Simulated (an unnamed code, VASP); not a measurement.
Ti2O in VASP and in the unnamed code

File POSCAR:

```
Ti2O
1.0
    2.9193980238      0.0000000000      0.0000000000
   -1.4596990119      2.5282728524      0.0000000000
    0.0000000000      0.0000000000      4.7130000000
Ti O
2 1
Direct
    0.6666666667      0.3333333333      0.2787400000
    0.3333333333      0.6666666667      0.7212600000
    0.0000000000      0.0000000000      0.0000000000
```

File INCAR.step1:

```
PREC = Accurate
ENCUT = 660
ISMEAR = -5
SIGMA = 0.1
LREAL = F
LASPH = T
NELM = 120
NBANDS = 22
GGA = PE
ALGO = Normal
EDIFF = 1E-5
LWAVE = T
LCHARG = F
GGA_COMPAT = F
```

The input INCAR.step2:

```
PREC = Accurate
ENCUT = 660
EDIFF = 1E-6
ISMEAR = -5
SIGMA = 0.1
LREAL = F
LASPH = T
NELM = 120
ALGO = Normal
ISIF = 2
LWAVE = F
LCHARG = T
METAGGA = R2SCAN
LMIXTAU = T
LELF = T
LVHAR = T
NBANDS = 22
ISTART = 1
GGA_COMPAT = F
```

Contents of KPOINTS:

```
Automatic mesh
0
Gamma
  18 18 10
```

Input for the unnamed code:

```yaml
crystal:
  lattice:
    - [2.9193980238, 0.0, 0.0]
    - [-1.4596990119, 2.5282728524, 0.0]
    - [0.0, 0.0, 4.713]
  atoms:
    - { symbol: Ti, position: [0.6666666667, 0.3333333333, 0.27874] }
    - { symbol: Ti, position: [0.3333333333, 0.6666666667, 0.72126] }
    - { symbol: O, position: [0.0, 0.0, 0.0] }
basis:
  ecutwfc: 500
kpoints:
  mp_grid: { grid: [18, 18, 10] }
hamiltonian:
  xc: r2scan
scf:
  occupations: { method: tetrahedron }
output:
  forces: true
  stress: true
  eigenvalues: true
```

Alike in both runs: task single point; functional r2SCAN; k mesh 18 × 18 × 10; occupations tetrahedron; no spin polarisation.

|  | VASP | unnamed code |
| --- | --- | --- |
| version | VASP 6.6.1 | unnamed code |
| potentials or method | VASP PAW PBE potentials, release 64 (Ti_sv, O) | scalar-relativistic, plane waves, PAW |
| plane-wave cutoff (eV) | 660 | 500 |
| valence electrons in the cell | 30 | 30 |

```csv
,VASP,unnamed code,unnamed code less VASP
gap on the k mesh at the Fermi level (eV),none,none,-
pressure (GPa),10.0,9.0,-0.96
"traceless stress, the component that is largest in VASP (GPa)",5.05,5.00,-0.051
rms of the force components (eV/Å),0.457,0.476,+0.0197
```

VASP's potentials were made for PBE, not for r2SCAN. Atom by atom the forces differ by 0.020 eV/Å (rms over components). A gap of «none» marks a metal or a gap that the smearing closes. The unnamed code's warnings: band table not solved further, tetrahedron derivatives may miss energy slope.

Cost of the runs:

- unnamed code: 54 s of wall time on 1 thread of an Intel Xeon at 2.5 GHz (Skylake/Cascade Lake), started by `dft run input.yaml --threads 1 --pin off --max-ram 2560MiB --backend cpu --events-out ev --progress --plain --runs-dir out`.

Each run was timed once on a shared host, so it is rough. A run may also have computed things that aren't shown. The unnamed code was a development build. These times show the scale of the cost.
